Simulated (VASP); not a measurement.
# SnO in VASP: single point with PBE+D3(BJ)

Aim: the single point of SnO with PBE+D3(BJ).

Everything below comes from runs of VASP 6.6.1. Logs are shortened: lines on timing, memory, paths and dates and some standing lists are left out, and cuts for length are marked.

## (1) The cell of the first run

The cell holds a slab with vacuum, 8 atoms: a = 3.820 Å, b = 3.820 Å, c = 22.226 Å, α = 90.00°, β = 90.00°, γ = 90.00°.

## (2) Single point, PBE+D3(BJ) (layers slid over each other, then relaxed in part)

INCAR reads:

```
SYSTEM = SnO
  PREC = Accurate
  ENCUT = 520
  EDIFF = 1E-6
  ISMEAR = 0
  SIGMA = 0.05
  LREAL = .False.
  LASPH = .True.
  NELM = 120
  ALGO = Normal
  ISIF = 2
  LWAVE = .False.
  LCHARG = .True.
  LDIPOL = .True.
  IDIPOL = 3
  DIPOL = 0.5 0.5 0.364
  GGA = PE
  IVDW = 12
  LELF = .True.
  LVHAR = .True.
  LVACPOTAV = .True.
  NBANDS = 50
  GGA_COMPAT = .False.
  NELMDL = -8
```

KPOINTS reads:

```
Automatic mesh
0
Gamma
  7 7 1
  0 0 0
```

POSCAR reads:

```
SnO
1.0
    3.8201526690      0.0003049820      0.0000000000
   -0.0003049821      3.8201526690      0.0000000000
    0.0000000000      0.0000000000     22.2260755522
Sn O
4 4
Direct
    0.9999453086      0.9999453086      0.2024648926
    0.4999453086      0.4999453086      0.3080431635
    0.9999453086      0.9999453086      0.4193431442
    1.4999453086      1.4999453086      0.5249188099
    0.9999453086      0.4999453086      0.2553105764
    0.4999453086      0.9999453086      0.2553212351
    0.9999453086      1.4999453086      0.4720646489
    1.4999453086      0.9999453086      0.4720752159
```

Potentials or basis: VASP PAW PBE potentials, release 64 (Sn_d, O).

Started as:

```console
$ cat potpaw_PBE.64/Sn_d/POTCAR potpaw_PBE.64/O/POTCAR > POTCAR
$ mpirun -np 1 vasp_std > vasp.out
```

OUTCAR:

```text
SYSTEM = SnO
   PREC = Accurate
   ENCUT = 520
   EDIFF = 1E-6
   ISMEAR = 0
   LREAL = .False.
   LASPH = .True.
   NELM = 120
   ISIF = 2
   GGA = PE
   IVDW = 12
   NELMDL = -8
 IVDW          = 12

 ion  position               nearest neighbor table
   1  1.000  1.000  0.202-   5 2.24   5 2.24   6 2.24   6 2.24   2 3.58   2 3.58   2 3.58   2 3.58

   2  0.500  0.500  0.308-   6 2.24   6 2.24   5 2.24   5 2.24   1 3.58   1 3.58   1 3.58   1 3.58
                             3 3.66   3 3.66   3 3.66   3 3.66
   3  1.000  1.000  0.419-   7 2.24   7 2.24   8 2.24   8 2.24   4 3.58   4 3.58   4 3.58   4 3.58
                             2 3.66   2 3.66   2 3.66   2 3.66
   4  0.500  0.500  0.525-   8 2.24   8 2.24   7 2.24   7 2.24   3 3.58   3 3.58   3 3.58   3 3.58

   5  1.000  0.500  0.255-   2 2.24   2 2.24   1 2.24   1 2.24
   6  0.500  1.000  0.255-   2 2.24   2 2.24   1 2.24   1 2.24
   7  1.000  0.500  0.472-   3 2.24   3 2.24   4 2.24   4 2.24
   8  0.500  1.000  0.472-   3 2.24   3 2.24   4 2.24   4 2.24

  LATTYP: Found a simple tetragonal cell.
 ALAT       =     3.8201526812
 C/A-ratio  =     5.8181118419

  Lattice vectors:

 A1 = (   3.8201526690,   0.0003049820,   0.0000000000)
 A2 = (  -0.0003049821,   3.8201526690,   0.0000000000)
 A3 = (   0.0000000000,   0.0000000000,  22.2260755522)

Analysis of symmetry for initial positions (statically):
=====================================================================
 Subroutine PRICEL returns:
 Original cell was already a primitive cell.

 Routine SETGRP: Setting up the symmetry group for a
 simple tetragonal supercell.

 Subroutine GETGRP returns: Found  8 space group operations
 (whereof  1 operations were pure point group operations)
 out of a pool of 16 trial point group operations.

The static configuration has the point symmetry C_1 .
 The point group associated with its full space group is D_2h.

Analysis of symmetry for dynamics (positions and initial velocities):
=====================================================================
 Subroutine PRICEL returns:
 Original cell was already a primitive cell.

 Routine SETGRP: Setting up the symmetry group for a
 simple tetragonal supercell.

 Subroutine GETGRP returns: Found  8 space group operations
 (whereof  1 operations were pure point group operations)
 out of a pool of 16 trial point group operations.

The dynamic configuration has the point symmetry C_1 .
 The point group associated with its full space group is D_2h.

 Subroutine INISYM returns: Found  8 space group operations
 (whereof  1 operations are pure point group operations),
 and found     1 'primitive' translations

----------------------------------------------------------------------------------------

                                     Primitive cell

  volume of cell :     324.3577

  direct lattice vectors                    reciprocal lattice vectors
     3.820152669  0.000304982  0.000000000     0.261769641  0.000020898  0.000000000
    -0.000304982  3.820152669  0.000000000    -0.000020898  0.261769641  0.000000000
     0.000000000  0.000000000 22.226075552     0.000000000  0.000000000  0.044992198

  length of vectors
     3.820152681  3.820152681 22.226075552     0.261769642  0.261769642  0.044992198

  position of ions in fractional coordinates (direct lattice)
     0.999945309  0.999945309  0.202464893
     0.499945309  0.499945309  0.308043164
     0.999945309  0.999945309  0.419343144
     0.499945309  0.499945309  0.524918810
     0.999945309  0.499945309  0.255310576
     0.499945309  0.999945309  0.255321235
     0.999945309  0.499945309  0.472064649
     0.499945309  0.999945309  0.472075216

  ion indices of the primitive-cell ions
   primitive index   ion index
                 1           1
                 2           2
                 3           3
                 4           4
                 5           5
                 6           6
                 7           7
                 8           8

----------------------------------------------------------------------------------------

 KPOINTS: Automatic mesh

Automatic generation of k-mesh.
 Grid dimensions read from file:
 generate k-points for:    7    7    1

 Generating k-lattice:

  Cartesian coordinates                     Fractional coordinates (reciprocal lattice)
     0.037395663  0.000002985  0.000000000     0.142857143  0.000000000  0.000000000
    -0.000002985  0.037395663  0.000000000     0.000000000  0.142857143  0.000000000
     0.000000000  0.000000000  0.044992198     0.000000000  0.000000000  1.000000000

  Length of vectors
     0.037395663  0.037395663  0.044992198

  Shift w.r.t. Gamma in fractional coordinates (k-lattice)
     0.000000000  0.000000000  0.000000000

 Subroutine IBZKPT returns following result:
 ===========================================

 Found     16 irreducible k-points:

 Following reciprocal coordinates:
            Coordinates               Weight
  0.000000  0.000000  0.000000      1.000000
  0.142857 -0.000000  0.000000      2.000000
 -0.000000  0.142857  0.000000      2.000000
  0.285714 -0.000000  0.000000      2.000000
 -0.000000  0.285714  0.000000      2.000000
  0.428571 -0.000000  0.000000      2.000000
[... 8 lines left out ...]
 -0.285714  0.428571  0.000000      4.000000
  0.428571  0.428571  0.000000      4.000000
   k-points           NKPTS =     16   k-points in BZ     NKDIM =     16   number of bands    NBANDS=     50
   number of dos      NEDOS =    301   number of ions     NIONS =      8
   total plane-waves  NPLWV = 131712
   dimension x,y,z NGX =    28 NGY =   28 NGZ =  168
   dimension x,y,z NGXF=    56 NGYF=   56 NGZF=  336
   ions per type =               4   4
   NGX,Y,Z   is equivalent  to a cutoff of  12.19, 12.19, 12.57 a.u.
   NGXF,Y,Z  is equivalent  to a cutoff of  24.37, 24.37, 25.13 a.u.
 SYSTEM =  SnO
   PREC   = accura    normal or accurate (medium, high low for compatibility)
   ISTART =      0    job   : 0-new  1-cont  2-samecut
   ICHARG =      2    charge: 1-file 2-atom 10-const
   ISPIN  =      1    spin polarized calculation?
   LNONCOLLINEAR =      F non collinear calculations
   LSORBIT =      F    spin-orbit coupling
   LASPH  =      T    aspherical Exc in radial PAW
   ENCUT  =  520.0 eV  38.22 Ry    6.18 a.u.   7.10  7.10 41.33*2*pi/ulx,y,z
   NELM   =    120;   NELMIN=  2; NELMDL= -8     # of ELM steps
   EDIFF  = 0.1E-05   stopping-criterion for ELM
   LREAL  =      F    real-space projection
   EDIFFG = 0.1E-04   stopping-criterion for IOM
   NSW    =      0    number of steps for IOM
   IBRION =     -1    ionic relax: 0-MD 1-quasi-New 2-CG
   NFREE  =      0    steps in history (QN), initial steepest desc. (CG)
   ISIF   =      2    stress and relaxation
   ISYM   =      2    0-nonsym 1-usesym 2-fastsym
   POTIM  = 0.5000    time-step for ionic-motion
   TEBEG  =    0.0;   TEEND  =   0.0 temperature during run
   PSTRESS=    0.0 pullay stress
   NELECT =      80.0000    total number of electrons
   NUPDOWN=      -1.0000    fix difference up-down
   EMIN   =  10.00;   EMAX   =-10.00  energy-range for DOS
   EFERMI =   0.00;   METHOD = LEGACY
   ISMEAR =     0;   SIGMA  =   0.05  broadening in eV -4-tet -1-fermi 0-gaus
   EFERMI_NEDOS =   21; number of points for ismear=-14 and -15
   IALGO  =     38    algorithm
   IMIX   =      4    mixing-type and parameters
     AMIX     =   0.40;   BMIX     =  1.00
     AMIX_MAG =   1.60;   BMIX_MAG =  1.00
  volume/ion in A,a.u.               =      40.54       273.61
  Fermi-wavevector in a.u.,A,eV,Ry     =   1.026668  1.940121 14.341186  1.054047
  Thomas-Fermi vector in A             =   2.160573
   LORBIT       =      0    0 simple, 1 ext, 2 COOP (PROOUT), +10 PAW based schemes
   GGA     = PE    functional components
   LHFCALC =     F    Hartree Fock is set to
   AEXX    =    0.0000 exact exchange contribution
   IVDW    =    12    specifies the selected vdW correction
   LEPSILON=     F    determine dielectric tensor
   LRPA    =     F    only Hartree local field effects (RPA)
 non-spin polarized calculation
 Gauss-broadening in eV      SIGMA  =   0.05
  energy-cutoff  :      520.00
  volume of cell :      324.36
 maximum number of plane-waves:      8769
   NGX = 15   NGY = 15   NGZ = 83

 dipolmoment           0.000000      0.000000      0.000002 electrons x Angstroem

 number of electron      79.9999970 magnetization

 dipolmoment           0.000000      0.000000     -0.000895 electrons x Angstroem

 Free energy of the ion-electron system (eV)
  ---------------------------------------------------
  ext. energy  EPLUGINS =         0.00000000
  ---------------------------------------------------
  free energy    TOTEN  =       -45.26981775 eV

  energy without entropy =      -45.26981775  energy(sigma->0) =      -45.26981775

 E-fermi :   0.6081     XC(G=0):  -5.0781

 val. band max:        0.3628275842   @ k =  -0.0000   0.1429   0.0000
 cond. band min:       1.5992267463   @ k =   0.4286   0.4286   0.0000
 fundamental gap:      1.2363991621
 Fermi energy:         0.6081094181

 k-point     1 :       0.0000    0.0000    0.0000
  band No.  band energies     occupation
      1     -21.1333      2.00000
      2     -21.1208      2.00000
      3     -20.7585      2.00000
      4     -20.7472      2.00000
      5     -20.7433      2.00000
      6     -20.7432      2.00000
[... 42 lines left out ...]
     49       5.5747      0.00000
     50       5.5754      0.00000

 k-point     2 :       0.1429   -0.0000    0.0000
  band No.  band energies     occupation
      1     -21.1233      2.00000
      2     -21.1127      2.00000
      3     -20.7729      2.00000
      4     -20.7510      2.00000
      5     -20.7415      2.00000
      6     -20.7373      2.00000
[... 42 lines left out ...]
     49       5.3760      0.00000
     50       5.7315      0.00000

 k-point     3 :      -0.0000    0.1429    0.0000
  band No.  band energies     occupation
      1     -21.1233      2.00000
      2     -21.1127      2.00000
      3     -20.7729      2.00000
      4     -20.7510      2.00000
      5     -20.7415      2.00000
      6     -20.7373      2.00000
[... 42 lines left out ...]
     49       5.3765      0.00000
     50       5.7307      0.00000

 k-point     4 :       0.2857   -0.0000    0.0000
  band No.  band energies     occupation
      1     -21.0963      2.00000
      2     -21.0896      2.00000
      3     -20.8736      2.00000
      4     -20.8520      2.00000
      5     -20.7415      2.00000
      6     -20.7387      2.00000
[... 575 lines left out ...]
 k-point    15 :      -0.2857    0.4286    0.0000
  band No.  band energies     occupation
      1     -21.0679      2.00000
      2     -21.0569      2.00000
      3     -21.0252      2.00000
      4     -21.0152      2.00000
      5     -20.7396      2.00000
      6     -20.7353      2.00000
[... 42 lines left out ...]
     49       6.0360      0.00000
     50       6.1000      0.00000

 k-point    16 :       0.4286    0.4286    0.0000
  band No.  band energies     occupation
      1     -21.0773      2.00000
      2     -21.0633      2.00000
      3     -21.0597      2.00000
      4     -21.0458      2.00000
      5     -20.7403      2.00000
      6     -20.7367      2.00000
[... 42 lines left out ...]
     49       6.5535      0.00000
     50       6.5972      0.00000

------------------------ aborting loop because EDIFF is reached ----------------------------------------

 Edisp (eV)   -1.46124

 E8    (eV) :    -0.6501

  FORCE on cell =-STRESS in cart. coord.  units (eV):
  Direction    XX          YY          ZZ          XY          YZ          ZX
  --------------------------------------------------------------------------------------
  -------------------------------------------------------------------------------------
  Total       0.50758     0.51397     0.27888    -0.00000     0.00000     0.00000
  in kB       2.50722     2.53876     1.37754    -0.00000     0.00000     0.00000
  external pressure =        2.14 kB  Pullay stress =        0.00 kB

 VOLUME and BASIS-vectors are now :
 -----------------------------------------------------------------------------
  energy-cutoff  :      520.00
  volume of cell :      324.36
      direct lattice vectors                 reciprocal lattice vectors
     3.820152669  0.000304982  0.000000000     0.261769641  0.000020898  0.000000000
    -0.000304982  3.820152669  0.000000000    -0.000020898  0.261769641  0.000000000
     0.000000000  0.000000000 22.226075552     0.000000000  0.000000000  0.044992198

 POSITION                                       TOTAL-FORCE (eV/Angst)
 -----------------------------------------------------------------------------------
      3.81964      3.82025      4.50000         0.000000     -0.000000     -0.096029
      1.90971      1.91002      6.84659        -0.000000     -0.000000      0.092146
      3.81964      3.82025      9.32035        -0.000000      0.000000     -0.092146
      1.90971      1.91002     11.66689        -0.000000      0.000000      0.096029
      3.81979      1.91017      5.67455        -0.000000      0.000000      0.004393
      1.90956      3.82010      5.67479        -0.000000      0.000000      0.002817
      3.81979      1.91017     10.49214         0.000000      0.000000     -0.002817
      1.90956      3.82010     10.49238         0.000000      0.000000     -0.004393
 -----------------------------------------------------------------------------------
    total drift:                               -0.000001     -0.000001     -0.247542

  FREE ENERGIE OF THE ION-ELECTRON SYSTEM (eV)
  ---------------------------------------------------
  free  energy   TOTEN  =       -46.7310624918 eV

  energy  without entropy=      -46.7310624918  energy(sigma->0) =      -46.73106249

 vacuum level on the upper side and lower side of the slab         4.887         4.898
```

Wall time 5.7 min (1 thread of Oxide Virtual Turin-like, shared host); peak memory 0.41 GiB.

What came out:

```yaml
Free_energy: -46.7311 eV
Largest_force: 0.096 eV/Å
Band_gap_on_the_k_mesh: 1.24 eV (least direct gap 2.18 eV)
Dispersion_energy_per_atom: -0.183 eV
```

Forces in eV/Å, atoms in the order of the input:
```
Sn   0.000  0.000 -0.096
Sn   0.000  0.000  0.092
Sn   0.000  0.000 -0.092
Sn   0.000  0.000  0.096
O    0.000  0.000  0.004
O    0.000  0.000  0.003
O    0.000  0.000 -0.003
O    0.000  0.000 -0.004
```

Levels at points of the mesh, in eV from the valence-band top:
| k point | band 36 | band 37 | band 38 | band 39 | band 40 | band 41 | band 42 | band 43 | band 44 | band 45 |
| --- | --- | --- | --- | --- | --- | --- | --- | --- | --- | --- |
| (0.00, 0.00, 0.00) | -2.60 | -2.59 | -2.59 | -1.26 | -0.03 | 2.15 | 2.24 | 2.37 | 3.72 | 3.73 |

Caveat: the cell differs from its parent crystal (layers slid over each other, then relaxed in part); spin-orbit coupling is left out, which moves the levels of the heavy elements.
